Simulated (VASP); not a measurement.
# TiO (P-6m2) in VASP: further runs, part 2 of 2

VASP 6.6.1.

### Step 4. Single point, PBEsol

The input, INCAR:

```
SYSTEM = TiO
ALGO     = Normal         ! electronic algorithm
EDIFF    = 1E-6           ! SCF threshold, eV
ENCUT    = 520            ! plane-wave cutoff, eV
GGA      = PS             ! functional
ISIF     = 2              ! what is computed and relaxed
ISMEAR   = 0              ! smearing method
LASPH    = .True.         ! aspherical terms in the spheres
LCHARG   = .True.         ! write CHGCAR
LELF     = .True.         ! ELF
LREAL    = .False.        ! projectors in reciprocal space
LVHAR    = .True.       
LWAVE    = .False.        ! write WAVECAR
NBANDS   = 16             ! bands
NELM     = 60             ! most SCF steps
PREC     = Accurate       ! precision mode
SIGMA    = 0.15           ! smearing width, eV
```

The input, KPOINTS:

```
k-points
0
Gamma
  30 30 24
  0 0 0
```

The input, POSCAR:

```
TiO
1.0
    2.8674870134      0.0000000000      0.0000000000
   -1.4337435067      2.4833165987      0.0000000000
    0.0000000000      0.0000000000      2.6429976962
Ti O
1 1
Direct
    0.6666666667      0.3333333333      0.0000000000
    0.0000000000      0.0000000000      0.5000000000
```

Started as:

```sh
$ cat potpaw_PBE.64/Ti_sv/POTCAR potpaw_PBE.64/O/POTCAR > POTCAR
$ mpirun -np 1 vasp_std > vasp.out
```

Run time: 3.6 min. Hardware: 1 thread of Intel Xeon Platinum 8488C (Sapphire Rapids), shared host; peak memory 0.44 GiB.

The run converged. Its results:

| Quantity | Value |
| --- | --- |
| Free energy | -18.6532 eV |
| Pressure | 3.4 GPa |
| Band gap on the k mesh | zero (bands 9 and 10 overlap by 0.08 eV) |

Stress tensor (GPa, compression positive):
```
-8.82  0.00  0.00
 0.00 -8.82  0.00
 0.00  0.00 27.97
```

Levels at points of the mesh, in eV from the Fermi level:
```tsv
k point	band 6	band 7	band 8	band 9	band 10	band 11	band 12	band 13
(0.00, 0.00, 0.00)	-6.41	-6.41	-5.10	-2.99	1.22	2.03	2.03	2.28
(0.50, 0.00, 0.00)	-9.28	-6.14	-5.93	-2.60	1.57	1.87	2.77	3.08
(0.00, 0.00, 0.50)	-9.69	-5.94	-5.94	0.04	0.04	1.57	1.57	1.69
(0.50, 0.00, 0.50)	-8.48	-8.01	-7.26	-0.42	1.75	2.78	3.43	3.56
```

Caveat: the cell stands under pressure; the PAW data sets were made with another functional, which shifts forces and pressure a little; semilocal functionals often make such compounds metallic where correlation or magnetic order opens a gap, which also shifts bond lengths.

### Step 5. Single point, PBEsol

The input, INCAR:

```
ALGO     = Normal         # electronic algorithm
EDIFF    = 1E-6           # SCF threshold, eV
ENCUT    = 520            # plane-wave cutoff, eV
GGA      = PS             # functional
ISIF     = 2              # what is computed and relaxed
ISMEAR   = 0              # smearing method
LASPH    = T              # aspherical terms in the spheres
LCHARG   = T              # write CHGCAR
LELF     = T              # ELF
LREAL    = F              # projectors in reciprocal space
LVHAR    = T            
LWAVE    = F              # write WAVECAR
NBANDS   = 16             # bands
NELM     = 100            # most SCF steps
PREC     = Accurate       # precision mode
SIGMA    = 0.15           # smearing width, eV
```

The input, KPOINTS:

```
k-points
0
Gamma
  30 30 24
```

The input, POSCAR:

```
TiO
1.0
    2.7016754337      0.0000000000      0.0000000000
   -1.3508377168      2.3397195583      0.0000000000
    0.0000000000      0.0000000000      2.9773737593
Ti O
1 1
Direct
    0.6666666667      0.3333333333      0.0000000000
    0.0000000000      0.0000000000      0.5000000000
```

Started as:

```sh
$ cat potpaw_PBE.64/Ti_sv/POTCAR potpaw_PBE.64/O/POTCAR > POTCAR
$ mpirun -np 1 vasp_std > vasp.out
```

Run time: 3.8 min. Hardware: 1 thread of Intel Xeon Platinum 8488C (Sapphire Rapids), shared host; peak memory 0.43 GiB.

It converged, with:

```
Free energy : -18.6226 eV
Pressure    : -0.6 GPa
```

Stress tensor (GPa, compression positive):
```
 13.00   0.00   0.00
  0.00  13.00   0.00
  0.00   0.00 -27.72
```

Levels at points of the mesh, in eV from the Fermi level:
| k point | band 5 | band 6 | band 7 | band 8 | band 9 | band 10 | band 11 | band 12 | band 13 | band 14 |
| --- | --- | --- | --- | --- | --- | --- | --- | --- | --- | --- |
| (0.00, 0.00, 0.00) | -21.65 | -5.64 | -4.77 | -4.77 | -3.16 | 1.53 | 1.53 | 2.31 | 2.31 | 2.59 |
| (0.50, 0.00, 0.00) | -20.07 | -8.84 | -6.82 | -4.72 | -2.57 | 1.68 | 2.68 | 2.74 | 3.52 | 6.53 |
| (0.00, 0.00, 0.50) | -20.46 | -9.13 | -4.46 | -4.46 | 0.00 | 0.09 | 0.09 | 2.42 | 2.42 | 7.72 |
| (0.50, 0.00, 0.50) | -20.30 | -7.88 | -7.65 | -5.92 | -1.04 | 1.85 | 2.94 | 3.49 | 3.79 | 8.45 |

Caveat: the PAW data sets were made with another functional, which shifts forces and pressure a little; semilocal functionals often make such compounds metallic where correlation or magnetic order opens a gap, which also shifts bond lengths.

### Step 6. Single point, PBEsol

The input, INCAR:

```
PREC = Accurate
ENCUT = 520
EDIFF = 1E-6
ISMEAR = 0
SIGMA = 0.15
LREAL = False
LASPH = True
NELM = 60
ALGO = Normal
ISIF = 2
LWAVE = False
LCHARG = False
GGA = PS
NBANDS = 16
```

The input, KPOINTS:

```
regular mesh
0
Gamma
  30 30 24
```

The input, POSCAR:

```
TiO
1.0
    2.8270944920      0.0000000000      0.0000000000
   -1.4135472460      2.4483356490      0.0000000000
    0.0000000000      0.0000000000      2.7190616530
Ti O
1 1
Direct
    0.6666666667      0.3333333333      0.0000000000
    0.0000000000      0.0000000000      0.5000000000
```

Potentials or basis: VASP PAW PBE potentials, release 64 (Ti_sv, O).

Started as:

```sh
$ cat potpaw_PBE.64/Ti_sv/POTCAR potpaw_PBE.64/O/POTCAR > POTCAR
$ mpirun -np 1 vasp_std > vasp.out
```

OUTCAR:

```text
PREC = Accurate
   ENCUT = 520
   EDIFF = 1E-6
   ISMEAR = 0
   LREAL = False
   LASPH = True
   NELM = 60
   ISIF = 2
   GGA = PS

 ion  position               nearest neighbor table
   1  0.667  0.333  0.000-   2 2.12   2 2.12   2 2.12   2 2.12   2 2.12   2 2.12
   2  0.000  0.000  0.500-   1 2.12   1 2.12   1 2.12   1 2.12   1 2.12   1 2.12

  LATTYP: Found a hexagonal cell.
 ALAT       =     2.8270944920
 C/A-ratio  =     0.9617866190

  Lattice vectors:

 A1 = (   2.8270944920,   0.0000000000,   0.0000000000)
 A2 = (  -1.4135472460,   2.4483356490,   0.0000000000)
 A3 = (   0.0000000000,   0.0000000000,   2.7190616530)

Analysis of symmetry for initial positions (statically):
=====================================================================
 Subroutine PRICEL returns:
 Original cell was already a primitive cell.

 Routine SETGRP: Setting up the symmetry group for a
 hexagonal supercell.

 Subroutine GETGRP returns: Found 12 space group operations
[... 157 lines left out ...]

 Free energy of the ion-electron system (eV)
  ---------------------------------------------------
  ext. energy  EPLUGINS =         0.00000000
  ---------------------------------------------------
  free energy    TOTEN  =       -18.74412403 eV

  energy without entropy =      -18.74329727  energy(sigma->0) =      -18.74371065

 E-fermi :  11.6629     XC(G=0): -13.2488

 val. band max:       11.6356697575   @ k =   0.0333   0.0000   0.3750
 cond. band min:      11.6848400296   @ k =   0.0000   0.0000   0.5000
 fundamental gap:      0.0491702722
 Fermi energy:        11.6628646084

 k-point     1 :       0.0000    0.0000    0.0000
  band No.  band energies     occupation
      1     -45.8306      2.00000
      2     -22.0217      2.00000
      3     -21.7634      2.00000
      4     -21.7634      2.00000
      5     -10.4449      2.00000
      6       5.5577      2.00000
[... 433 lines left out ...]
      3     -21.9517      2.00000
      4     -21.8768      2.00000
      5      -9.6408      2.00000
      6       3.4031      2.00000
[... 8 lines left out ...]
     15      24.8046      0.00000
     16      27.5277      0.00000

 [... further k-points ...]
[... 5 lines left out ...]
  --------------------------------------------------------------------------------------
  -------------------------------------------------------------------------------------
  Total       -0.4875036     -0.4875036      1.6102046      0.0000000      0.0000000      0.0000000
  in kB      -41.5009540    -41.5009540    137.0759637      0.0000000      0.0000000      0.0000000
  external PRESSURE =      18.0246853 kB  Pullay stress =       0.0000000 kB

 VOLUME and BASIS-vectors are now :
 -----------------------------------------------------------------------------
  energy-cutoff  :      520.00
  volume of cell :       18.82
      direct lattice vectors                 reciprocal lattice vectors
     2.827094492  0.000000000  0.000000000     0.353720048  0.204220365  0.000000000
    -1.413547246  2.448335649  0.000000000     0.000000000  0.408440730  0.000000000
     0.000000000  0.000000000  2.719061653     0.000000000  0.000000000  0.367773934

 POSITION                                       TOTAL-FORCE (eV/Angst)
 -----------------------------------------------------------------------------------
      1.41355      0.81611      0.00000         0.000000     -0.000000      0.000000
      0.00000      0.00000      1.35953        -0.000000      0.000000      0.000000
 -----------------------------------------------------------------------------------
    total drift:                               -0.000000      0.000000      0.000000

  FREE ENERGIE OF THE ION-ELECTRON SYSTEM (eV)
  ---------------------------------------------------
  free  energy   TOTEN  =       -18.7441240264 eV

  energy  without entropy=      -18.7432972694  energy(sigma->0) =      -18.74371065
```

OSZICAR:

```text
N       E                     dE             d eps       ncg     rms          rms(c)
DAV:   1     0.159262316136E+03    0.15926E+03   -0.97186E+03 37912   0.144E+03
DAV:   2    -0.931501724912E+01   -0.16858E+03   -0.16103E+03 40152   0.375E+02
DAV:   3    -0.211608400110E+02   -0.11846E+02   -0.11766E+02 65992   0.946E+01
DAV:   4    -0.214092569435E+02   -0.24842E+00   -0.24829E+00 40800   0.118E+01
DAV:   5    -0.214138921763E+02   -0.46352E-02   -0.46352E-02 48656   0.135E+00    0.153E+01
DAV:   6    -0.189031541320E+02    0.25107E+01   -0.87544E+00 53792   0.426E+01    0.576E+00
DAV:   7    -0.187582782180E+02    0.14488E+00   -0.52709E-01 45360   0.920E+00    0.403E+00
DAV:   8    -0.187509148496E+02    0.73634E-02   -0.21049E-01 50488   0.511E+00    0.946E-01
DAV:   9    -0.187438697114E+02    0.70451E-02   -0.49923E-02 41456   0.296E+00    0.720E-01
DAV:  10    -0.187442335735E+02   -0.36386E-03   -0.35058E-03 49000   0.775E-01    0.134E-01
DAV:  11    -0.187441296746E+02    0.10390E-03   -0.47494E-04 41736   0.259E-01    0.479E-02
DAV:  12    -0.187441257121E+02    0.39626E-05   -0.26040E-05 44640   0.547E-02    0.209E-02
DAV:  13    -0.187441237594E+02    0.19526E-05   -0.52462E-06 41400   0.210E-02    0.569E-03
DAV:  14    -0.187441240264E+02   -0.26700E-06   -0.50726E-07 25696   0.102E-02
   1 F= -.18744124E+02 E0= -.18743711E+02  d E =-.826757E-03
```

It took 3.4 min on 1 thread of Intel Xeon Platinum 8488C (Sapphire Rapids), shared host; peak memory 0.44 GiB.

What came out:

- Free energy: -18.7441 eV
- Pressure: 1.8 GPa
- Band gap on the k mesh: zero (bands 9 and 10 overlap by 0.11 eV)

Levels at points of the mesh, in eV from the Fermi level:
```csv
k point,band 6,band 7,band 8,band 9,band 10,band 11,band 12,band 13
"(0.00, 0.00, 0.00)",-6.11,-6.11,-5.33,-3.01,1.48,1.88,1.88,2.21
"(0.50, 0.00, 0.00)",-9.25,-6.43,-5.72,-2.57,1.76,1.83,2.93,2.97
"(0.00, 0.00, 0.50)",-9.61,-5.69,-5.69,0.02,0.02,1.28,1.77,1.77
"(0.50, 0.00, 0.50)",-8.34,-8.06,-7.04,-0.58,1.83,2.92,3.30,3.65
```

Caveat: the PAW data sets were made with another functional, which shifts forces and pressure a little; semilocal functionals often make such compounds metallic where correlation or magnetic order opens a gap, which also shifts bond lengths.

### Step 7. Summary

```tsv
cell	gap on the mesh (eV)	pressure (GPa)
a = 2.944, b = 2.944, c = 2.507 Å, angles 90.0, 90.0, 120.0°, 2 atoms	none	8.0
a = 2.624, b = 2.624, c = 3.155 Å, angles 90.0, 90.0, 120.0°, 2 atoms	none	-0.6
a = 2.867, b = 2.867, c = 2.643 Å, angles 90.0, 90.0, 120.0°, 2 atoms	none	3.4
a = 2.702, b = 2.702, c = 2.977 Å, angles 90.0, 90.0, 120.0°, 2 atoms	-	-0.6
a = 2.827, b = 2.827, c = 2.719 Å, angles 90.0, 90.0, 120.0°, 2 atoms	none	1.8
```

Alike in all rows: task single point; level PBEsol; potentials or basis VASP PAW PBE potentials, release 64 (Ti_sv, O); no spin polarisation; k mesh 30 × 30 × 24; cutoff (eV) 520; smearing gaussian 0.15 eV.

Caveats: the PAW data sets were made with another functional, which shifts forces and pressure a little; semilocal functionals often make such compounds metallic where correlation or magnetic order opens a gap, which also shifts bond lengths; the cell stands under pressure (at least some runs).

Total energies depend on the potentials used, so only differences within one code and one set of settings carry meaning.
